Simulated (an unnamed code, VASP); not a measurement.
# ScGa3P2 in VASP and in the unnamed code

INCAR

```
SYSTEM = ScGa3P2
PREC = Accurate
ENCUT = 520
EDIFF = 1E-6
ISMEAR = 0
SIGMA = 0.1
LREAL = .False.
LASPH = .True.
NELM = 60
ALGO = Fast
ISIF = 2
LWAVE = .False.
LCHARG = .False.
GGA = PE
NBANDS = 39
```

Contents of KPOINTS:

```
regular mesh
0
Gamma
  6 6 4
  0 0 0
```

File POSCAR:

```
ScGa3P2
1.0
    5.0016812000      0.0000000000      0.0000000000
   -2.5008406000      4.3315829800      0.0000000000
    0.0000000000      0.0000000000      6.1270448500
Sc Ga P
1 3 2
Direct
    0.0000000000      0.0000000000      0.5000000000
    0.0000000000      0.0000000000      0.0000000000
    0.3333333300      0.6666666700      0.5000000000
    0.6666666700      0.3333333300      0.5000000000
    0.3333333300      0.6666666700      0.0000000000
    0.6666666700      0.3333333300      0.0000000000
```

Input for the unnamed code:

```yaml
crystal:
  lattice:
    - [5.0016812, 0.0, 0.0]
    - [-2.5008406, 4.33158298, 0.0]
    - [0.0, 0.0, 6.12704485]
  atoms:
    - { symbol: Sc, position: [0.0, 0.0, 0.5] }
    - { symbol: Ga, position: [0.0, 0.0, 0.0] }
    - { symbol: Ga, position: [0.33333333, 0.66666667, 0.5] }
    - { symbol: Ga, position: [0.66666667, 0.33333333, 0.5] }
    - { symbol: P, position: [0.33333333, 0.66666667, 0.0] }
    - { symbol: P, position: [0.66666667, 0.33333333, 0.0] }
basis:
  ecutwfc: 420
kpoints:
  mp_grid: { grid: [6, 6, 4] }
hamiltonian:
  xc: pbe
scf:
  occupations: { method: gaussian, width: 0.1 }
  lower_state_search: "off"
output:
  forces: true
  stress: true
  eigenvalues: true
```

Alike in both runs: task single point; functional PBE; k mesh 6 × 6 × 4; occupations gaussian, width 0.1 eV; no spin polarisation.

|  | VASP | unnamed code |
| --- | --- | --- |
| version | VASP 6.6.1 | unnamed code |
| potentials or method | VASP PAW PBE potentials, release 64 (Sc_sv, Ga_d, P) | scalar-relativistic, plane waves, PAW |
| plane-wave cutoff (eV) | 520 | 420 |
| valence electrons in the cell | 60 | 60 |

The unnamed code gave:

```
gap on the k mesh at the Fermi level (eV)                     : none
pressure (GPa)                                                : -7.0
traceless stress, the component that is largest in VASP (GPa) : -1.66
```

Task: What did VASP give for the same quantities?

Result: gap on the k mesh at the Fermi level (eV): none; pressure (GPa): -6.9; traceless stress, the component that is largest in VASP (GPa): -1.70.

A gap of «none» marks a metal or a gap that the smearing closes.

How long it took:

|  | VASP | unnamed code |
| --- | --- | --- |
| wall time | not given | 3 s |
| run on | 1 core | 1 thread |
| processor | virtual AMD Turin | AMD EPYC 9R45 (Zen 5) |
| launch command | `mpirun -np 1 vasp_std > vasp.out` | `dft run input.yaml --threads 1 --pin off --max-ram 2560MiB --backend cpu --events-out ev --progress --plain --runs-dir out` |

Each time is that of a single run on a host shared with other jobs, which can slow it. A run may also have computed things that aren't shown. The unnamed code was a development build.
